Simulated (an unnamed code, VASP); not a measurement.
## ZrB2: VASP beside the unnamed code

The input INCAR:

```
PREC = Accurate
ENCUT = 520
EDIFF = 1E-7
ISMEAR = -1
SIGMA = 0.05
LREAL = False
LASPH = True
NELM = 80
ALGO = Normal
ISIF = 2
LWAVE = False
LCHARG = False
NBANDS = 16
```

KPOINTS

```
regular mesh
0
Gamma
  6 6 4
```

Contents of POSCAR:

```
ZrB2
1.0
    3.1700000000      0.0000000000      0.0000000000
   -1.5850000000      2.7453005300      0.0000000000
    0.0000000000      0.0000000000      3.5330000000
Zr B
1 2
Direct
    0.0000000000      0.0000000000      0.0000000000
    0.6666666667      0.3333333333      0.5000000000
    0.3333333333      0.6666666667      0.5000000000
```

input.yaml

```yaml
crystal:
  lattice:
    - [3.17, 0.0, 0.0]
    - [-1.585, 2.74530053, 0.0]
    - [0.0, 0.0, 3.533]
  atoms:
    - { symbol: Zr, position: [0.0, 0.0, 0.0] }
    - { symbol: B, position: [0.6666666667, 0.3333333333, 0.5] }
    - { symbol: B, position: [0.3333333333, 0.6666666667, 0.5] }
hamiltonian:
  xc: lda
  pseudopotentials: { kind: paw }
kpoints:
  mp_grid: { grid: [6, 6, 4] }
  band_path:
    path:
      - [[0.0, 0.0, 0.0], [0.5, 0.0, 0.0], [0.3333333333, 0.3333333333, 0.0], [0.0, 0.0, 0.0], [0.0, 0.0, 0.5], [0.5, 0.0, 0.5], [0.3333333333, 0.3333333333, 0.5], [0.0, 0.0, 0.5]]
      - [[0.5, 0.0, 0.5], [0.5, 0.0, 0.0]]
      - [[0.3333333333, 0.3333333333, 0.0], [0.3333333333, 0.3333333333, 0.5]]
    npoints: 14
scf:
  occupations: { method: fermi_dirac, width: 0.05 }
  n_extra_bands: 7
output:
  forces: true
  stress: true
  eigenvalues: true
  fatbands: true
```

Alike in both runs: functional LDA; k mesh 6 × 6 × 4; occupations fermi-dirac, width 0.05 eV; no spin polarisation.

```csv
,VASP,unnamed code
version,VASP 6.6.1,unnamed code
potentials or method,"VASP PAW LDA potentials, release 64 (Zr_sv, B)",unnamed-code PAW
plane-wave cutoff (eV),520,420
valence electrons in the cell,18,18
task,single point,band structure
```

VASP gave:

* gap on the k mesh at the Fermi level (eV): none
* pressure (GPa): -8.2
* traceless stress, the component that is largest in VASP (GPa): -1.17

What did the unnamed code give for the same quantities?

gap on the k mesh at the Fermi level (eV): none; pressure (GPa): -8.6; traceless stress, the component that is largest in VASP (GPa): -1.21.

LDA's correlation is that of Perdew and Zunger in VASP and of Perdew and Wang (1992) in the unnamed code. A gap of «none» marks a metal or a gap that the smearing closes.

The k mesh is coarse, so the values compare programs but aren't converged.

Run times:

|  | VASP | unnamed code |
| --- | --- | --- |
| wall time | not given | 1.9 s |
| run on | 1 core | 2 threads |
| processor | Intel Xeon 6975P-C (Granite Rapids) | Arm Neoverse V1 |
| launch command | `mpirun -np 1 vasp_std > vasp.out` | `dft run input.yaml --threads 2 --pin off --max-ram 5632MiB --backend cpu --events-out ev --progress --plain --runs-dir out` |

Each run was timed once on a host shared with other jobs, which can slow it. A time includes anything else that the run computed. The unnamed code was a development build.
